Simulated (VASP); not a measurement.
# Mg (P6_3/mmc) in VASP: single point with PBEsol+D3(BJ)

Aim: the single point of Mg with PBEsol+D3(BJ).

Program: VASP 6.6.1. These are calculated values, not measurements. Logs are shortened: lines on timing, memory, paths and dates and some standing lists are left out, and cuts for length are marked.

## 1. The cell of the first run

The structure is hexagonal, space group P6_3/mmc (No. 194). The conventional cell has a = 3.133 Å, b = 3.133 Å, c = 5.020 Å, α = 90.00°, β = 90.00°, γ = 120.00°. Within 4.1 Å of Mg (site symmetry -6m2) lie 12 Mg at 3.09 to 3.13 Å.

## 2. Single point, PBEsol+D3(BJ)

Contents of INCAR:

```
  ALGO = Normal
  EDIFF = 1E-6
  ENCUT = 600
  GGA = PS
  GGA_COMPAT = F
  ISIF = 2
  ISMEAR = 0
  IVDW = 12
  LASPH = T
  LCHARG = F
  LREAL = F
  LWAVE = F
  NBANDS = 9
  NELM = 120
  PREC = Accurate
  SIGMA = 0.1
```

Contents of KPOINTS:

```
k-points
0
Gamma
  15 15 8
```

Contents of POSCAR:

```
Mg
1.0
    3.1325658554      0.0000000000      0.0000000000
   -1.5662829277      2.7128816098      0.0000000000
    0.0000000000      0.0000000000      5.0197347831
Mg
2
Direct
    0.3333333333      0.6666666667      0.2500000000
    0.6666666667      0.3333333333      0.7500000000
```

Potentials or basis: VASP PAW PBE potentials, release 64 (Mg).

Run with:

```bash
$ cat potpaw_PBE.64/Mg/POTCAR > POTCAR
$ mpirun -np 1 vasp_std > vasp.out
```

OUTCAR:

```text
EDIFF = 1E-6
   ENCUT = 600
   GGA = PS
   ISIF = 2
   ISMEAR = 0
   IVDW = 12
   LASPH = T
   LREAL = F
   NELM = 120
   PREC = Accurate
 IVDW          = 12

 ion  position               nearest neighbor table
   1  0.333  0.667  0.250-   2 3.09   2 3.09   2 3.09   2 3.09   2 3.09   2 3.09
   2  0.667  0.333  0.750-   1 3.09   1 3.09   1 3.09   1 3.09   1 3.09   1 3.09

  LATTYP: Found a hexagonal cell.
 ALAT       =     3.1325658554
 C/A-ratio  =     1.6024355161

  Lattice vectors:

 A1 = (   3.1325658554,   0.0000000000,   0.0000000000)
 A2 = (  -1.5662829277,   2.7128816098,   0.0000000000)
 A3 = (   0.0000000000,   0.0000000000,   5.0197347831)

Analysis of symmetry for initial positions (statically):
=====================================================================
 Subroutine PRICEL returns:
 Original cell was already a primitive cell.

 Routine SETGRP: Setting up the symmetry group for a
 hexagonal supercell.

 Subroutine GETGRP returns: Found 24 space group operations
 (whereof 12 operations were pure point group operations)
 out of a pool of 24 trial point group operations.

The static configuration has the point symmetry D_3d.
 The point group associated with its full space group is D_6h.

Analysis of symmetry for dynamics (positions and initial velocities):
=====================================================================
 Subroutine PRICEL returns:
 Original cell was already a primitive cell.

 Routine SETGRP: Setting up the symmetry group for a
 hexagonal supercell.

 Subroutine GETGRP returns: Found 24 space group operations
 (whereof 12 operations were pure point group operations)
 out of a pool of 24 trial point group operations.

The dynamic configuration has the point symmetry D_3d.
 The point group associated with its full space group is D_6h.

 Subroutine INISYM returns: Found 24 space group operations
 (whereof 12 operations are pure point group operations),
 and found     1 'primitive' translations

----------------------------------------------------------------------------------------

                                     Primitive cell

  volume of cell :      42.6591

  direct lattice vectors                    reciprocal lattice vectors
     3.132565855  0.000000000  0.000000000     0.319227128  0.184305868  0.000000000
    -1.566282928  2.712881610  0.000000000     0.000000000  0.368611736  0.000000000
     0.000000000  0.000000000  5.019734783     0.000000000  0.000000000  0.199213712

[... 88 lines left out ...]
   NFREE  =      0    steps in history (QN), initial steepest desc. (CG)
   ISIF   =      2    stress and relaxation
   ISYM   =      2    0-nonsym 1-usesym 2-fastsym
   POTIM  = 0.5000    time-step for ionic-motion
   TEBEG  =    0.0;   TEEND  =   0.0 temperature during run
   PSTRESS=    0.0 pullay stress
   NELECT =       4.0000    total number of electrons
   NUPDOWN=      -1.0000    fix difference up-down
   EMIN   =  10.00;   EMAX   =-10.00  energy-range for DOS
   EFERMI =   0.00;   METHOD = LEGACY
   ISMEAR =     0;   SIGMA  =   0.10  broadening in eV -4-tet -1-fermi 0-gaus
   EFERMI_NEDOS =   21; number of points for ismear=-14 and -15
   IALGO  =     38    algorithm
   IMIX   =      4    mixing-type and parameters
     AMIX     =   0.40;   BMIX     =  1.00
     AMIX_MAG =   1.60;   BMIX_MAG =  1.00
  volume/ion in A,a.u.               =      21.33       143.94
  Fermi-wavevector in a.u.,A,eV,Ry     =   0.743745  1.405475  7.526158  0.553157
  Thomas-Fermi vector in A             =   1.838933
   LORBIT       =      0    0 simple, 1 ext, 2 COOP (PROOUT), +10 PAW based schemes
   GGA     = PS    functional components
   LHFCALC =     F    Hartree Fock is set to
   AEXX    =    0.0000 exact exchange contribution
   IVDW    =    12    specifies the selected vdW correction
   LEPSILON=     F    determine dielectric tensor
   LRPA    =     F    only Hartree local field effects (RPA)
 non-spin polarized calculation
 Gauss-broadening in eV      SIGMA  =   0.10
  energy-cutoff  :      600.00
  volume of cell :       42.66
 maximum number of plane-waves:      1440
 NGX is ok and might be reduce to    28

 number of electron       4.0000000 magnetization

 Free energy of the ion-electron system (eV)
  ---------------------------------------------------
  ext. energy  EPLUGINS =         0.00000000
  ---------------------------------------------------
  free energy    TOTEN  =        -3.43500975 eV

  energy without entropy =       -3.43051154  energy(sigma->0) =       -3.43276064

 E-fermi :   2.9806     XC(G=0):  -8.7673

 val. band max:        2.9736594804   @ k =   0.2667   0.2667   0.2500
 cond. band min:       2.9846592637   @ k =   0.2667   0.0667   0.0000
 fundamental gap:      0.0109997834
 Fermi energy:         2.9806023666

 k-point     1 :       0.0000    0.0000    0.0000
  band No.  band energies     occupation
      1      -4.2673      2.00000
      2       1.2509      2.00000
      3       1.8742      2.00000
      4      14.1974      0.00000
      5      14.1974      0.00000
      6      14.4365      0.00000
      7      14.4365      0.00000
      8      15.2936      0.00000
      9      16.9706      0.00000
[... 265 lines left out ...]
 k-point    24 :       0.4000    0.2000    0.0000
  band No.  band energies     occupation
      1       1.2472      2.00000
      2       1.3256      2.00000
      3       4.8957      0.00000
      4       6.3195      0.00000
      5       6.6322      0.00000
      6       7.0602      0.00000
      7       8.6574      0.00000
      8      10.2823      0.00000
      9      11.7291      0.00000

 [... further k-points ...]

------------------------ aborting loop because EDIFF is reached ----------------------------------------

 Edisp (eV)   -0.56457

 E8    (eV) :    -0.3746

  FORCE on cell =-STRESS in cart. coord.  units (eV):
  Direction    XX          YY          ZZ          XY          YZ          ZX
  --------------------------------------------------------------------------------------
  -------------------------------------------------------------------------------------
  Total      -0.00444    -0.00444    -0.00897     0.00000     0.00000     0.00000
  in kB      -0.16661    -0.16661    -0.33694     0.00000     0.00000     0.00000
  external pressure =       -0.22 kB  Pullay stress =        0.00 kB

 VOLUME and BASIS-vectors are now :
 -----------------------------------------------------------------------------
  energy-cutoff  :      600.00
  volume of cell :       42.66
      direct lattice vectors                 reciprocal lattice vectors
     3.132565855  0.000000000  0.000000000     0.319227128  0.184305868  0.000000000
    -1.566282928  2.712881610  0.000000000     0.000000000  0.368611736  0.000000000
     0.000000000  0.000000000  5.019734783     0.000000000  0.000000000  0.199213712

 POSITION                                       TOTAL-FORCE (eV/Angst)
 -----------------------------------------------------------------------------------
     -0.00000      1.80859      1.25493         0.000000      0.000000      0.000000
      1.56628      0.90429      3.76480        -0.000000     -0.000000      0.000000
 -----------------------------------------------------------------------------------
    total drift:                                0.000000     -0.000000      0.000000

  FREE ENERGIE OF THE ION-ELECTRON SYSTEM (eV)
  ---------------------------------------------------
  free  energy   TOTEN  =        -3.9995757054 eV

  energy  without entropy=       -3.9950774978  energy(sigma->0) =       -3.99732660
```

OSZICAR:

```text
N       E                     dE             d eps       ncg     rms          rms(c)
DAV:   1    -0.362537469976E+00   -0.36254E+00   -0.13731E+03  2430   0.350E+02
DAV:   2    -0.341010942746E+01   -0.30476E+01   -0.29083E+01  3160   0.301E+01
DAV:   3    -0.345528029124E+01   -0.45171E-01   -0.44982E-01  3203   0.296E+00
DAV:   4    -0.345542861259E+01   -0.14832E-03   -0.14832E-03  3123   0.164E-01
DAV:   5    -0.345542923178E+01   -0.61920E-06   -0.61914E-06  2996   0.106E-02    0.958E-01
DAV:   6    -0.344453591262E+01    0.10893E-01   -0.42977E-04  2805   0.144E-01    0.610E-01
DAV:   7    -0.343500819697E+01    0.95277E-02   -0.17989E-03  2543   0.260E-01    0.302E-02
DAV:   8    -0.343500995420E+01   -0.17572E-05   -0.16491E-05  3446   0.252E-02    0.631E-03
DAV:   9    -0.343500974751E+01    0.20669E-06   -0.91037E-07  2660   0.429E-03
   1 F= -.39995757E+01 E0= -.39973266E+01  d E =-.449821E-02
```

Wall time 49 s (1 thread of Intel Xeon 8481C, shared host); peak memory 0.22 GiB.

What came out:

- Free energy: -3.9996 eV
- Pressure: 0.0 GPa
- Band gap on the k mesh: zero (bands 2 and 3 overlap by 2.01 eV)
- Dispersion energy per atom: -0.282 eV

Levels at points of the mesh, in eV from the Fermi level:
| k point | band 1 | band 2 | band 3 | band 4 | band 5 |
| --- | --- | --- | --- | --- | --- |
| (0.00, 0.00, 0.00) | -7.25 | -1.73 | -1.11 | 11.22 | 11.22 |
| (0.00, 0.00, 0.50) | -5.76 | -5.76 | 5.47 | 5.47 | 11.99 |

Caveat: the PAW data sets were made with another functional, which shifts forces and pressure a little.
